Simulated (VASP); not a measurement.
# MnO2 (fluorite type) (Fm-3m) in VASP: a series of runs

MnO2 (fluorite type) is run at these levels: PBE; tasks: single point.

Everything below comes from runs of VASP 6.6.1. Logs are shortened: lines on timing, memory, paths and dates and some standing lists are left out, and cuts for length are marked.

## Step 1: The cell of the first run

Symmetry: Fm-3m, No. 225, cubic system. The conventional cell has a = 4.710 Å, b = 4.710 Å, c = 4.710 Å, α = 90.00°, β = 90.00°, γ = 90.00°. Mn (site symmetry m-3m) has 8 O at 2.04 Å within 2.7 Å. O (site symmetry -43m) has 4 Mn at 2.04 Å and 6 O at 2.36 Å within 2.7 Å.

## Step 2: Single point, PBE

The input, INCAR:

```
ALGO = Normal
EDIFF = 1E-7
ENCUT = 520
GGA = PE
ISIF = 2
ISMEAR = -1
LASPH = T
LCHARG = F
LREAL = F
LWAVE = F
NBANDS = 20
NELM = 80
PREC = Accurate
SIGMA = 0.06122561905347299
```

The input, KPOINTS:

```
k-points
0
Gamma
  21 21 21
```

The input, POSCAR:

```
MnO2
1.0
    0.0000000000      2.3551999737      2.3551999737
    2.3551999737      0.0000000000      2.3551999737
    2.3551999737      2.3551999737      0.0000000000
Mn O
1 2
Direct
    0.0000000000      0.0000000000      0.0000000000
    0.2500000000      0.2500000000      0.2500000000
    0.7500000000      0.7500000000      0.7500000000
```

Potentials or basis: VASP PAW PBE potentials, release 64 (Mn_pv, O).

Command:

```console
cat potpaw_PBE.64/Mn_pv/POTCAR potpaw_PBE.64/O/POTCAR > POTCAR
mpirun -np 1 vasp_std > vasp.out
```

OUTCAR:

```text
EDIFF = 1E-7
   ENCUT = 520
   GGA = PE
   ISIF = 2
   ISMEAR = -1
   LASPH = T
   LREAL = F
   NELM = 80
   PREC = Accurate

 ion  position               nearest neighbor table
   1  0.000  0.000  0.000-   2 2.04   3 2.04   3 2.04   3 2.04   3 2.04   2 2.04   2 2.04   2 2.04

   2  0.250  0.250  0.250-   1 2.04   1 2.04   1 2.04   1 2.04
   3  0.750  0.750  0.750-   1 2.04   1 2.04   1 2.04   1 2.04

  LATTYP: Found a face centered cubic cell.
 ALAT       =     4.7103999474

  Lattice vectors:

 A1 = (   0.0000000000,   2.3551999737,   2.3551999737)
 A2 = (   2.3551999737,   0.0000000000,   2.3551999737)
 A3 = (   2.3551999737,   2.3551999737,   0.0000000000)

Analysis of symmetry for initial positions (statically):
=====================================================================
 Subroutine PRICEL returns:
 Original cell was already a primitive cell.

 Routine SETGRP: Setting up the symmetry group for a
 face centered cubic supercell.

 Subroutine GETGRP returns: Found 48 space group operations
 (whereof 48 operations were pure point group operations)
 out of a pool of 48 trial point group operations.

The static configuration has the point symmetry O_h .

Analysis of symmetry for dynamics (positions and initial velocities):
=====================================================================
 Subroutine PRICEL returns:
 Original cell was already a primitive cell.

 Routine SETGRP: Setting up the symmetry group for a
 face centered cubic supercell.

 Subroutine GETGRP returns: Found 48 space group operations
 (whereof 48 operations were pure point group operations)
 out of a pool of 48 trial point group operations.

The dynamic configuration has the point symmetry O_h .

 Subroutine INISYM returns: Found 48 space group operations
 (whereof 48 operations are pure point group operations),
 and found     1 'primitive' translations

----------------------------------------------------------------------------------------

                                     Primitive cell

  volume of cell :      26.1284

  direct lattice vectors                    reciprocal lattice vectors
     0.000000000  2.355199974  2.355199974    -0.212296198  0.212296198  0.212296198
     2.355199974  0.000000000  2.355199974     0.212296198 -0.212296198  0.212296198
     2.355199974  2.355199974  0.000000000     0.212296198  0.212296198 -0.212296198

  length of vectors
     3.330755745  3.330755745  3.330755745     0.367707801  0.367707801  0.367707801

  position of ions in fractional coordinates (direct lattice)
     0.000000000  0.000000000  0.000000000
     0.250000000  0.250000000  0.250000000
     0.750000000  0.750000000  0.750000000

  ion indices of the primitive-cell ions
   primitive index   ion index
                 1           1
                 2           2
                 3           3

----------------------------------------------------------------------------------------

 KPOINTS: k-points

Automatic generation of k-mesh.
 Grid dimensions read from file:
 generate k-points for:   21   21   21

 Generating k-lattice:

  Cartesian coordinates                     Fractional coordinates (reciprocal lattice)
    -0.010109343  0.010109343  0.010109343     0.047619048  0.000000000  0.000000000
     0.010109343 -0.010109343  0.010109343     0.000000000  0.047619048  0.000000000
     0.010109343  0.010109343 -0.010109343     0.000000000  0.000000000  0.047619048

  Length of vectors
     0.017509895  0.017509895  0.017509895

  Shift w.r.t. Gamma in fractional coordinates (k-lattice)
     0.000000000  0.000000000  0.000000000

 Subroutine IBZKPT returns following result:
 ===========================================

 Found    286 irreducible k-points:

 Following reciprocal coordinates:
            Coordinates               Weight
  0.000000  0.000000  0.000000      1.000000
  0.047619  0.000000  0.000000      8.000000
  0.095238  0.000000  0.000000      8.000000
  0.142857  0.000000  0.000000      8.000000
  0.190476  0.000000  0.000000      8.000000
  0.238095  0.000000  0.000000      8.000000
[... 16 lines left out ...]
 -0.428571  0.047619  0.000000     24.000000
 -0.380952  0.047619  0.000000     24.000000
 [... further k-points ...]
   k-points           NKPTS =    286   k-points in BZ     NKDIM =    286   number of bands    NBANDS=     20
   number of dos      NEDOS =    301   number of ions     NIONS =      3
   total plane-waves  NPLWV =  21952
   dimension x,y,z NGX =    28 NGY =   28 NGZ =   28
   dimension x,y,z NGXF=    56 NGYF=   56 NGZF=   56
   ions per type =               1   2
   NGX,Y,Z   is equivalent  to a cutoff of  13.98, 13.98, 13.98 a.u.
   NGXF,Y,Z  is equivalent  to a cutoff of  27.95, 27.95, 27.95 a.u.
 SYSTEM =  unknown system
   PREC   = accura    normal or accurate (medium, high low for compatibility)
   ISTART =      0    job   : 0-new  1-cont  2-samecut
   ICHARG =      2    charge: 1-file 2-atom 10-const
   ISPIN  =      1    spin polarized calculation?
   LNONCOLLINEAR =      F non collinear calculations
   LSORBIT =      F    spin-orbit coupling
   LASPH  =      T    aspherical Exc in radial PAW
   ENCUT  =  520.0 eV  38.22 Ry    6.18 a.u.   6.19  6.19  6.19*2*pi/ulx,y,z
   NELM   =     80;   NELMIN=  2; NELMDL= -5     # of ELM steps
   EDIFF  = 0.1E-06   stopping-criterion for ELM
   LREAL  =      F    real-space projection
   EDIFFG = 0.1E-05   stopping-criterion for IOM
   NSW    =      0    number of steps for IOM
   IBRION =     -1    ionic relax: 0-MD 1-quasi-New 2-CG
   NFREE  =      0    steps in history (QN), initial steepest desc. (CG)
   ISIF   =      2    stress and relaxation
   ISYM   =      2    0-nonsym 1-usesym 2-fastsym
   POTIM  = 0.5000    time-step for ionic-motion
   TEBEG  =    0.0;   TEEND  =   0.0 temperature during run
   PSTRESS=    0.0 pullay stress
   NELECT =      25.0000    total number of electrons
   NUPDOWN=      -1.0000    fix difference up-down
   EMIN   =  10.00;   EMAX   =-10.00  energy-range for DOS
   EFERMI =   0.00;   METHOD = LEGACY
   ISMEAR =    -1;   SIGMA  =   0.06  broadening in eV -4-tet -1-fermi 0-gaus
   EFERMI_NEDOS =   21; number of points for ismear=-14 and -15
   IALGO  =     38    algorithm
   IMIX   =      4    mixing-type and parameters
     AMIX     =   0.40;   BMIX     =  1.00
     AMIX_MAG =   1.60;   BMIX_MAG =  1.00
  volume/ion in A,a.u.               =       8.71        58.77
  Fermi-wavevector in a.u.,A,eV,Ry     =   1.613183  3.048474 35.407262  2.602360
  Thomas-Fermi vector in A             =   2.708294
   LORBIT       =      0    0 simple, 1 ext, 2 COOP (PROOUT), +10 PAW based schemes
   GGA     = PE    functional components
   LHFCALC =     F    Hartree Fock is set to
   AEXX    =    0.0000 exact exchange contribution
   IVDW    =     0    specifies the selected vdW correction
   LEPSILON=     F    determine dielectric tensor
   LRPA    =     F    only Hartree local field effects (RPA)
 non-spin polarized calculation
  energy-cutoff  :      520.00
  volume of cell :       26.13
 maximum number of plane-waves:       725
 NGX is ok and might be reduce to    28
   NGX = 13   NGY = 13   NGZ = 13

 number of electron      24.9999989 magnetization

 Free energy of the ion-electron system (eV)
  ---------------------------------------------------
  ext. energy  EPLUGINS =         0.00000000
  ---------------------------------------------------
  free energy    TOTEN  =       -22.07130388 eV

  energy without entropy =      -22.00766040  energy(sigma->0) =      -22.03948214

 E-fermi :   6.2950     XC(G=0): -12.5446

 val. band max:        6.2934461082   @ k =   0.2381   0.2381   0.0000
 cond. band min:       6.2953673354   @ k =  -0.2857   0.3810   0.0952
 fundamental gap:      0.0019212272
 Fermi energy:         6.2949866502

 k-point     1 :       0.0000    0.0000    0.0000
  band No.  band energies     occupation
      1     -42.2252      2.00000
      2     -42.2252      2.00000
      3     -42.2252      2.00000
      4     -14.2235      2.00000
      5      -9.8191      2.00000
      6      -0.0229      2.00000
[... 12 lines left out ...]
     19      19.6723      0.00000
     20      19.6723      0.00000

 k-point     2 :       0.0476    0.0000    0.0000
  band No.  band energies     occupation
      1     -42.2261      2.00000
      2     -42.2253      2.00000
      3     -42.2253      2.00000
      4     -14.1978      2.00000
      5      -9.8537      2.00000
      6      -0.0038      2.00000
[... 12 lines left out ...]
     19      19.7446      0.00000
     20      19.7446      0.00000

 k-point     3 :       0.0952    0.0000    0.0000
  band No.  band energies     occupation
      1     -42.2290      2.00000
      2     -42.2257      2.00000
      3     -42.2257      2.00000
      4     -14.1220      2.00000
      5      -9.9538      2.00000
      6       0.0526      2.00000
[... 12 lines left out ...]
     19      19.9589      0.00000
     20      19.9589      0.00000

 k-point     4 :       0.1429    0.0000    0.0000
  band No.  band energies     occupation
      1     -42.2335      2.00000
      2     -42.2264      2.00000
      3     -42.2264      2.00000
      4     -13.9987      2.00000
      5     -10.1111      2.00000
      6       0.1433      2.00000
[... 12 lines left out ...]
     19      20.3067      0.00000
     20      20.3067      0.00000

 k-point     5 :       0.1905    0.0000    0.0000
  band No.  band energies     occupation
      1     -42.2392      2.00000
      2     -42.2272      2.00000
      3     -42.2272      2.00000
      4     -13.8316      2.00000
      5     -10.3129      2.00000
      6       0.2636      2.00000
[... 12 lines left out ...]
     19      20.7752      0.00000
     20      20.7752      0.00000
[... 353 lines left out ...]
      6       0.9240      2.00000
[... 12 lines left out ...]
     19      24.3243      0.00000
     20      24.4646      0.00000

 k-point    22 :      -0.4762    0.0476    0.0000
  band No.  band energies     occupation
      1     -42.2691      2.00000
      2     -42.2323      2.00000
      3     -42.2317      2.00000
      4     -12.2879      2.00000
      5     -11.9014      2.00000
      6       0.8992      2.00000
[... 12 lines left out ...]
     19      24.4958      0.00000
     20      24.6208      0.00000

 k-point    23 :      -0.4286    0.0476    0.0000
  band No.  band energies     occupation
      1     -42.2678      2.00000
      2     -42.2323      2.00000
      3     -42.2314      2.00000
      4     -12.4835      2.00000
      5     -11.7079      2.00000
      6       0.8284      2.00000
[... 12 lines left out ...]
     19      24.2060      0.00000
     20      24.2817      0.00000

 k-point    24 :      -0.3810    0.0476    0.0000
  band No.  band energies     occupation
      1     -42.2647      2.00000
      2     -42.2319      2.00000
      3     -42.2308      2.00000
      4     -12.7524      2.00000
      5     -11.4427      2.00000
      6       0.7250      2.00000
[... 12 lines left out ...]
     19      23.6486      0.00000
     20      23.6574      0.00000

 [... further k-points ...]
[... 5 lines left out ...]
  --------------------------------------------------------------------------------------
  -------------------------------------------------------------------------------------
  Total       -2.1872315     -2.1872315     -2.1872315     -0.0000000      0.0000000      0.0000000
  in kB     -134.1195152   -134.1195152   -134.1195152     -0.0000000      0.0000000      0.0000000
  external PRESSURE =    -134.1195152 kB  Pullay stress =       0.0000000 kB

 VOLUME and BASIS-vectors are now :
 -----------------------------------------------------------------------------
  energy-cutoff  :      520.00
  volume of cell :       26.13
      direct lattice vectors                 reciprocal lattice vectors
     0.000000000  2.355199974  2.355199974    -0.212296198  0.212296198  0.212296198
     2.355199974  0.000000000  2.355199974     0.212296198 -0.212296198  0.212296198
     2.355199974  2.355199974  0.000000000     0.212296198  0.212296198 -0.212296198

 POSITION                                       TOTAL-FORCE (eV/Angst)
 -----------------------------------------------------------------------------------
      0.00000      0.00000      0.00000         0.000000      0.000000      0.000000
      1.17760      1.17760      1.17760         0.000000      0.000000      0.000000
      3.53280      3.53280      3.53280        -0.000000     -0.000000     -0.000000
 -----------------------------------------------------------------------------------
    total drift:                               -0.000000      0.000000      0.000000

  FREE ENERGIE OF THE ION-ELECTRON SYSTEM (eV)
  ---------------------------------------------------
  free  energy   TOTEN  =       -22.0713038770 eV

  energy  without entropy=      -22.0076604028  energy(sigma->0) =      -22.03948214
```

Wall time 2.1 min (1 thread of AMD EPYC 9R45 (Zen 5), shared host); peak memory 0.23 GiB.

Results:

```
Free energy : -22.0713 eV
Pressure    : -13.4 GPa
```

Levels at points of the mesh, in eV from the Fermi level:
```
           k point  band 9  band 10  band 11  band 12  band 13  band 14  band 15  band 16  band 17  band 18
(0.00, 0.00, 0.00)   -1.23    -1.23    -1.23    -0.72    -0.72     2.79     2.79     2.79     7.60    13.38
```

Caveat: an odd number of electrons without spin polarisation forces a metal; a magnetic or distorted state may lie lower; the run has no spin polarisation; semilocal functionals often make such compounds metallic where correlation or magnetic order opens a gap, which also shifts bond lengths.

## Step 3: Single point, PBE

This run uses another cell than the first one, of 7.72 Å³/atom, 0.887 times its volume.

The input, INCAR:

```
SYSTEM = MnO2
ALGO = Normal
EDIFF = 1E-6
ENCUT = 520
GGA = PE
ISIF = 2
ISMEAR = -1
LASPH = .True.
LCHARG = .False.
LREAL = .False.
LWAVE = .False.
NBANDS = 20
NELM = 80
PREC = Accurate
SIGMA = 0.06122561905347299
```

The input, KPOINTS:

```
k-points
0
Gamma
  14 14 14
  0 0 0
```

The input, POSCAR:

```
MnO2
1.0
    0.0000000000      2.2627424124      2.2627424124
    2.2627424124      0.0000000000      2.2627424124
    2.2627424124      2.2627424124      0.0000000000
Mn O
1 2
Direct
    0.0000000000      0.0000000000      0.0000000000
    0.2500000000      0.2500000000      0.2500000000
    0.7500000000      0.7500000000      0.7500000000
```

Potentials or basis: VASP PAW PBE potentials, release 64 (Mn_pv, O).

Command:

```console
cat potpaw_PBE.64/Mn_pv/POTCAR potpaw_PBE.64/O/POTCAR > POTCAR
mpirun -np 1 vasp_std > vasp.out
```

OUTCAR:

```text
SYSTEM = MnO2
   EDIFF = 1E-6
   ENCUT = 520
   GGA = PE
   ISIF = 2
   ISMEAR = -1
   LASPH = .True.
   LREAL = .False.
   NELM = 80
   PREC = Accurate

 ion  position               nearest neighbor table
   1  0.000  0.000  0.000-   2 1.96   3 1.96   3 1.96   3 1.96   3 1.96   2 1.96   2 1.96   2 1.96

   2  0.250  0.250  0.250-   1 1.96   1 1.96   1 1.96   1 1.96
   3  0.750  0.750  0.750-   1 1.96   1 1.96   1 1.96   1 1.96

  LATTYP: Found a face centered cubic cell.
 ALAT       =     4.5254848248

  Lattice vectors:

 A1 = (   0.0000000000,   2.2627424124,   2.2627424124)
[... 192 lines left out ...]
      6       0.6826      2.00000
[... 541 lines left out ...]
     19      24.5326      0.00000
     20      24.8359      0.00000

 [... further k-points ...]
[... 5 lines left out ...]
  --------------------------------------------------------------------------------------
  -------------------------------------------------------------------------------------
  Total        3.0298794      3.0298794      3.0298794      0.0000000      0.0000000     -0.0000000
  in kB      209.5079871    209.5079871    209.5079871      0.0000000      0.0000000     -0.0000000
  external PRESSURE =     209.5079871 kB  Pullay stress =       0.0000000 kB

 VOLUME and BASIS-vectors are now :
 -----------------------------------------------------------------------------
  energy-cutoff  :      520.00
  volume of cell :       23.17
      direct lattice vectors                 reciprocal lattice vectors
     0.000000000  2.262742412  2.262742412    -0.220970800  0.220970800  0.220970800
     2.262742412  0.000000000  2.262742412     0.220970800 -0.220970800  0.220970800
     2.262742412  2.262742412  0.000000000     0.220970800  0.220970800 -0.220970800

 POSITION                                       TOTAL-FORCE (eV/Angst)
 -----------------------------------------------------------------------------------
      0.00000      0.00000      0.00000        -0.000000     -0.000000      0.000000
      1.13137      1.13137      1.13137         0.000000      0.000000      0.000000
      3.39411      3.39411      3.39411        -0.000000     -0.000000     -0.000000
 -----------------------------------------------------------------------------------
    total drift:                               -0.000000      0.000000      0.000000

  FREE ENERGIE OF THE ION-ELECTRON SYSTEM (eV)
  ---------------------------------------------------
  free  energy   TOTEN  =       -22.0307420744 eV

  energy  without entropy=      -21.9754285712  energy(sigma->0) =      -22.00308532
```

OSZICAR:

```text
N       E                     dE             d eps       ncg     rms          rms(c)
DAV:   1     0.240494846810E+03    0.24049E+03   -0.14179E+04  4220   0.152E+03
DAV:   2    -0.160622963936E+02   -0.25656E+03   -0.24389E+03  4356   0.419E+02
DAV:   3    -0.299810744526E+02   -0.13919E+02   -0.13790E+02  4716   0.105E+02
DAV:   4    -0.301086535873E+02   -0.12758E+00   -0.12753E+00  4440   0.106E+01
DAV:   5    -0.301097350509E+02   -0.10815E-02   -0.10814E-02  4644   0.996E-01    0.294E+01
DAV:   6    -0.346200009224E+02   -0.45103E+01   -0.20101E+02  4800   0.952E+01    0.447E+01
DAV:   7    -0.230440951333E+02    0.11576E+02   -0.12108E+02  4296   0.987E+01    0.108E+01
DAV:   8    -0.220313458730E+02    0.10127E+01   -0.53346E+00  4568   0.189E+01    0.179E+00
DAV:   9    -0.220310630065E+02    0.28287E-03   -0.16959E-01  4476   0.332E+00    0.927E-01
DAV:  10    -0.220322060068E+02   -0.11430E-02   -0.43607E-02  4236   0.198E+00    0.344E-01
DAV:  11    -0.220312651918E+02    0.94081E-03   -0.25725E-03  4444   0.563E-01    0.203E-01
DAV:  12    -0.220307472142E+02    0.51798E-03   -0.25028E-03  4636   0.504E-01    0.289E-02
DAV:  13    -0.220307574966E+02   -0.10282E-04   -0.25122E-04  4840   0.104E-01    0.465E-02
DAV:  14    -0.220307431514E+02    0.14345E-04   -0.18628E-04  4300   0.124E-01    0.172E-02
DAV:  15    -0.220307419790E+02    0.11724E-05   -0.11739E-05  4104   0.239E-02    0.148E-03
DAV:  16    -0.220307420744E+02   -0.95369E-07   -0.68024E-07  2432   0.746E-03
   1 F= -.22030742E+02 E0= -.22003085E+02  d E =-.553135E-01
```

It took 27 s on 1 thread of Intel Xeon Platinum 8559C (Emerald Rapids), shared host; peak memory 0.16 GiB.

What came out:

```
Free energy : -22.0307 eV
Pressure    : 21.0 GPa
```

Levels at points of the mesh, in eV from the Fermi level:
| k point | band 10 | band 11 | band 12 | band 13 | band 14 | band 15 | band 16 | band 17 |
| --- | --- | --- | --- | --- | --- | --- | --- | --- |
| (0.00, 0.00, 0.00) | -1.43 | -1.43 | -0.91 | -0.91 | 3.29 | 3.29 | 3.29 | 8.69 |
| (0.50, 0.00, 0.00) | -3.63 | -3.63 | -0.64 | -0.64 | 0.81 | 3.05 | 3.05 | 11.33 |
| (0.50, 0.50, 0.00) | -3.21 | -0.37 | -0.23 | -0.18 | 0.86 | 2.62 | 2.62 | 11.37 |

Caveat: an odd number of electrons without spin polarisation forces a metal; a magnetic or distorted state may lie lower; the run has no spin polarisation; semilocal functionals often make such compounds metallic where correlation or magnetic order opens a gap, which also shifts bond lengths. Spin polarisation is off, so any magnetic state and its effect on volume and gap are missing.
